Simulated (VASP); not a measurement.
# Fe (C2/c) in VASP: single point with LDA

Aim: the single point of Fe with LDA.

Everything below comes from runs of VASP 6.6.1. Logs are shortened: lines on timing, memory, paths and dates and some standing lists are left out, and cuts for length are marked.

### 1 The cell of the first run

The typed cell holds 2 atoms: a = 4.113 Å, b = 4.113 Å, c = 2.406 Å, α = 98.22°, β = 98.22°, γ = 146.42°.

### 2 Single point, LDA

Contents of INCAR:

```
SYSTEM = Fe
  ALGO = Normal
  EDIFF = 1E-6
  ENCUT = 690
  GGA_COMPAT = .FALSE.
  ISIF = 2
  ISMEAR = -1
  ISYM = 0
  LASPH = .TRUE.
  LCHARG = .TRUE.
  LELF = .TRUE.
  LREAL = .FALSE.
  LVHAR = .TRUE.
  LWAVE = .FALSE.
  NBANDS = 23
  NELM = 120
  PREC = Accurate
  SIGMA = 0.1
```

Contents of KPOINTS:

```
k-points
0
G
  14 14 10
  0 0 0
```

Contents of POSCAR:

```
Fe
1.0
   -2.7847134958      2.7837680584      1.1882236623
    2.7837680584     -2.7847134958      1.1882236623
    1.4784430664      1.4784430664     -1.1899552327
Fe
2
Direct
    0.9999854185      0.0000145815      0.0000000000
    0.7500145815      0.2499854185      0.5000000000
```

Potentials or basis: VASP PAW LDA potentials, release 64 (Fe_sv).

The run is started by

```sh
$ cat potpaw_LDA.64/Fe_sv/POTCAR > POTCAR
$ mpirun -np 1 vasp_std > vasp.out
```

OUTCAR:

```text
SYSTEM = Fe
   EDIFF = 1E-6
   ENCUT = 690
   ISIF = 2
   ISMEAR = -1
   ISYM = 0
   LASPH = .TRUE.
   LREAL = .FALSE.
   NELM = 120
   PREC = Accurate

 ion  position               nearest neighbor table
   1  1.000  0.000  0.000-   2 2.31   2 2.31   2 2.31   2 2.31
   2  0.750  0.250  0.500-   1 2.31   1 2.31   1 2.31   1 2.31

IMPORTANT INFORMATION: All symmetrisations will be switched off!
NOSYMM: (Re-)initialisation of all symmetry stuff for point group C_1.

----------------------------------------------------------------------------------------

                                     Primitive cell

  volume of cell :      19.5583

  direct lattice vectors                    reciprocal lattice vectors
    -2.784713496  2.783768058  1.188223662     0.079606384  0.259188554  0.420930983
     2.783768058 -2.784713496  1.188223662     0.259188554  0.079606384  0.420930983
     1.478443066  1.478443066 -1.189955233     0.338301938  0.338301938  0.000269178

  length of vectors
     4.112890629  4.112890629  2.405739233     0.500698288  0.500698288  0.478431265

  position of ions in fractional coordinates (direct lattice)
     0.999985419  0.000014581  1.000000000
     0.750014581  0.249985419  0.500000000

  ion indices of the primitive-cell ions
   primitive index   ion index
                 1           1
                 2           2

----------------------------------------------------------------------------------------

 KPOINTS: k-points

Automatic generation of k-mesh.
 Grid dimensions read from file:
 generate k-points for:   14   14   10

 Generating k-lattice:

  Cartesian coordinates                     Fractional coordinates (reciprocal lattice)
     0.005686170  0.018513468  0.030066499     0.071428571  0.000000000  0.000000000
     0.018513468  0.005686170  0.030066499     0.000000000  0.071428571  0.000000000
     0.033830194  0.033830194  0.000026918    -0.000000000 -0.000000000  0.100000000

  Length of vectors
     0.035764163  0.035764163  0.047843126

  Shift w.r.t. Gamma in fractional coordinates (k-lattice)
     0.000000000  0.000000000  0.000000000

 Subroutine IBZKPT returns following result:
 ===========================================

 Found    984 irreducible k-points:

 Following reciprocal coordinates:
            Coordinates               Weight
  0.000000  0.000000  0.000000      1.000000
  0.071429  0.000000  0.000000      2.000000
 -0.000000 -0.071429  0.000000      2.000000
  0.142857  0.000000 -0.000000      2.000000
 -0.000000 -0.142857  0.000000      2.000000
  0.214286  0.000000  0.000000      2.000000
[... 16 lines left out ...]
  0.357143  0.071429  0.000000      2.000000
 -0.071429 -0.357143  0.000000      2.000000
 [... further k-points ...]
   k-points           NKPTS =    984   k-points in BZ     NKDIM =    984   number of bands    NBANDS=     23
   number of dos      NEDOS =    301   number of ions     NIONS =      2
   total plane-waves  NPLWV =  31104
   dimension x,y,z NGX =    36 NGY =   36 NGZ =   24
   dimension x,y,z NGXF=    72 NGYF=   72 NGZF=   48
   ions per type =               2
   NGX,Y,Z   is equivalent  to a cutoff of  14.55, 14.55, 16.58 a.u.
   NGXF,Y,Z  is equivalent  to a cutoff of  29.10, 29.10, 33.17 a.u.
 SYSTEM =  Fe
   PREC   = accura    normal or accurate (medium, high low for compatibility)
   ISTART =      0    job   : 0-new  1-cont  2-samecut
   ICHARG =      2    charge: 1-file 2-atom 10-const
   ISPIN  =      1    spin polarized calculation?
   LNONCOLLINEAR =      F non collinear calculations
   LSORBIT =      F    spin-orbit coupling
   LASPH  =      T    aspherical Exc in radial PAW
   ENCUT  =  690.0 eV  50.71 Ry    7.12 a.u.   8.81  8.81  5.15*2*pi/ulx,y,z
   NELM   =    120;   NELMIN=  2; NELMDL= -5     # of ELM steps
   EDIFF  = 0.1E-05   stopping-criterion for ELM
   LREAL  =      F    real-space projection
   EDIFFG = 0.1E-04   stopping-criterion for IOM
   NSW    =      0    number of steps for IOM
   IBRION =     -1    ionic relax: 0-MD 1-quasi-New 2-CG
   NFREE  =      0    steps in history (QN), initial steepest desc. (CG)
   ISIF   =      2    stress and relaxation
   ISYM   =      0    0-nonsym 1-usesym 2-fastsym
   POTIM  = 0.5000    time-step for ionic-motion
   TEBEG  =    0.0;   TEEND  =   0.0 temperature during run
   PSTRESS=    0.0 pullay stress
   NELECT =      32.0000    total number of electrons
   NUPDOWN=      -1.0000    fix difference up-down
   EMIN   =  10.00;   EMAX   =-10.00  energy-range for DOS
   EFERMI =   0.00;   METHOD = LEGACY
   ISMEAR =    -1;   SIGMA  =   0.10  broadening in eV -4-tet -1-fermi 0-gaus
   EFERMI_NEDOS =   21; number of points for ismear=-14 and -15
   IALGO  =     38    algorithm
   IMIX   =      4    mixing-type and parameters
     AMIX     =   0.40;   BMIX     =  1.00
     AMIX_MAG =   1.60;   BMIX_MAG =  1.00
  volume/ion in A,a.u.               =       9.78        65.99
  Fermi-wavevector in a.u.,A,eV,Ry     =   1.929070  3.645414 50.631512  3.721311
  Thomas-Fermi vector in A             =   2.961610
   LORBIT       =      0    0 simple, 1 ext, 2 COOP (PROOUT), +10 PAW based schemes
   GGA     = CA    functional components
   LHFCALC =     F    Hartree Fock is set to
   AEXX    =    0.0000 exact exchange contribution
   IVDW    =     0    specifies the selected vdW correction
   LEPSILON=     F    determine dielectric tensor
   LRPA    =     F    only Hartree local field effects (RPA)
 non-spin polarized calculation
  energy-cutoff  :      690.00
  volume of cell :       19.56
 maximum number of plane-waves:       818
   NGX = 17   NGY = 17   NGZ = 11

 number of electron      32.0000014 magnetization

 Free energy of the ion-electron system (eV)
  ---------------------------------------------------
  ext. energy  EPLUGINS =         0.00000000
  ---------------------------------------------------
  free energy    TOTEN  =       -18.57266518 eV

  energy without entropy =      -18.45360776  energy(sigma->0) =      -18.51313647

 E-fermi :  14.2771     XC(G=0): -15.0916

 val. band max:       14.2761633023   @ k =   0.5000   0.4286  -0.2000
 cond. band min:      14.2774004785   @ k =  -0.1429   0.2857   0.1000
 fundamental gap:      0.0012371762
 Fermi energy:        14.2770564728

 k-point     1 :       0.0000    0.0000    0.0000
  band No.  band energies     occupation
      1     -71.9985      2.00000
      2     -71.8310      2.00000
      3     -38.9419      2.00000
      4     -38.2682      2.00000
      5     -38.1877      2.00000
      6     -38.1814      2.00000
[... 15 lines left out ...]
     22      36.4054      0.00000
     23      38.9940      0.00000

 k-point     2 :       0.0714    0.0000    0.0000
  band No.  band energies     occupation
      1     -71.9915      2.00000
      2     -71.8277      2.00000
      3     -38.9295      2.00000
      4     -38.2827      2.00000
      5     -38.2110      2.00000
      6     -38.2078      2.00000
[... 15 lines left out ...]
     22      36.1879      0.00000
     23      38.1113      0.00000

 k-point     3 :      -0.0000   -0.0714    0.0000
  band No.  band energies     occupation
      1     -71.9915      2.00000
      2     -71.8277      2.00000
      3     -38.9295      2.00000
      4     -38.2827      2.00000
      5     -38.2110      2.00000
      6     -38.2078      2.00000
[... 15 lines left out ...]
     22      36.1879      0.00000
     23      38.1113      0.00000

 k-point     4 :       0.1429    0.0000   -0.0000
  band No.  band energies     occupation
      1     -71.9719      2.00000
      2     -71.8186      2.00000
      3     -38.8948      2.00000
      4     -38.3389      2.00000
      5     -38.2857      2.00000
      6     -38.2582      2.00000
[... 15 lines left out ...]
     22      34.9260      0.00000
     23      35.9574      0.00000

 k-point     5 :      -0.0000   -0.1429    0.0000
  band No.  band energies     occupation
      1     -71.9719      2.00000
      2     -71.8186      2.00000
      3     -38.8948      2.00000
      4     -38.3389      2.00000
      5     -38.2857      2.00000
      6     -38.2582      2.00000
[... 15 lines left out ...]
     22      34.9260      0.00000
     23      35.9574      0.00000

 k-point     6 :       0.2143    0.0000    0.0000
  band No.  band energies     occupation
      1     -71.9430      2.00000
      2     -71.8058      2.00000
      3     -38.8455      2.00000
      4     -38.4499      2.00000
      5     -38.3912      2.00000
      6     -38.2995      2.00000
[... 15 lines left out ...]
     22      32.0523      0.00000
     23      33.6594      0.00000

 k-point     7 :      -0.0000   -0.2143    0.0000
  band No.  band energies     occupation
      1     -71.9430      2.00000
      2     -71.8058      2.00000
      3     -38.8455      2.00000
      4     -38.4499      2.00000
      5     -38.3912      2.00000
      6     -38.2995      2.00000
[... 353 lines left out ...]
     22      29.5162      0.00000
     23      30.6122      0.00000

 k-point    21 :       0.2857    0.0714    0.0000
  band No.  band energies     occupation
      1     -71.8833      2.00000
      2     -71.7772      2.00000
      3     -38.7988      2.00000
      4     -38.6808      2.00000
      5     -38.5789      2.00000
      6     -38.3669      2.00000
[... 15 lines left out ...]
     22      27.4426      0.00000
     23      28.5240      0.00000

 k-point    22 :      -0.0714   -0.2857    0.0000
  band No.  band energies     occupation
      1     -71.8833      2.00000
      2     -71.7772      2.00000
      3     -38.7988      2.00000
      4     -38.6808      2.00000
      5     -38.5789      2.00000
      6     -38.3669      2.00000
[... 15 lines left out ...]
     22      27.4426      0.00000
     23      28.5240      0.00000

 k-point    23 :       0.3571    0.0714    0.0000
  band No.  band energies     occupation
      1     -71.8590      2.00000
      2     -71.7725      2.00000
      3     -38.8273      2.00000
      4     -38.7566      2.00000
      5     -38.5771      2.00000
      6     -38.3828      2.00000
[... 15 lines left out ...]
     22      26.8503      0.00000
     23      28.3768      0.00000

 k-point    24 :      -0.0714   -0.3571    0.0000
  band No.  band energies     occupation
      1     -71.8590      2.00000
      2     -71.7725      2.00000
      3     -38.8273      2.00000
      4     -38.7566      2.00000
      5     -38.5771      2.00000
      6     -38.3828      2.00000
[... 15 lines left out ...]
     22      26.8503      0.00000
     23      28.3768      0.00000

 [... further k-points ...]
[... 5 lines left out ...]
  --------------------------------------------------------------------------------------
  -------------------------------------------------------------------------------------
  Total       -0.1586225     -0.1586190     -0.1673599      0.0068173      0.0002175      0.0002168
  in kB      -12.9940590    -12.9937728    -13.7098100      0.5584598      0.0178146      0.0177623
  external PRESSURE =     -13.2325473 kB  Pullay stress =       0.0000000 kB

 VOLUME and BASIS-vectors are now :
 -----------------------------------------------------------------------------
  energy-cutoff  :      690.00
  volume of cell :       19.56
      direct lattice vectors                 reciprocal lattice vectors
    -2.784713496  2.783768058  1.188223662     0.079606384  0.259188554  0.420930983
     2.783768058 -2.784713496  1.188223662     0.259188554  0.079606384  0.420930983
     1.478443066  1.478443066 -1.189955233     0.338301938  0.338301938  0.000269178

 POSITION                                       TOTAL-FORCE (eV/Angst)
 -----------------------------------------------------------------------------------
     -2.78463      2.78369      1.18822         0.000024     -0.000026     -0.000001
     -0.65345      2.13095      0.59325        -0.000024      0.000026      0.000001
 -----------------------------------------------------------------------------------
    total drift:                                0.000004     -0.000005      0.000002

  FREE ENERGIE OF THE ION-ELECTRON SYSTEM (eV)
  ---------------------------------------------------
  free  energy   TOTEN  =       -18.5726651765 eV

  energy  without entropy=      -18.4536077551  energy(sigma->0) =      -18.51313647
```

Wall time 7.3 min (1 thread of Intel Xeon Platinum 8488C (Sapphire Rapids), shared host); peak memory 0.58 GiB.

What came out:

* Free energy: -18.5727 eV
* Pressure: -1.3 GPa
* Band gap on the k mesh: zero (bands 16 and 17 overlap by 2.19 eV)

Stress tensor (GPa, compression positive):
```
-1.30  0.06  0.00
 0.06 -1.30  0.00
 0.00  0.00 -1.37
```

Caveat: the run has no spin polarisation.
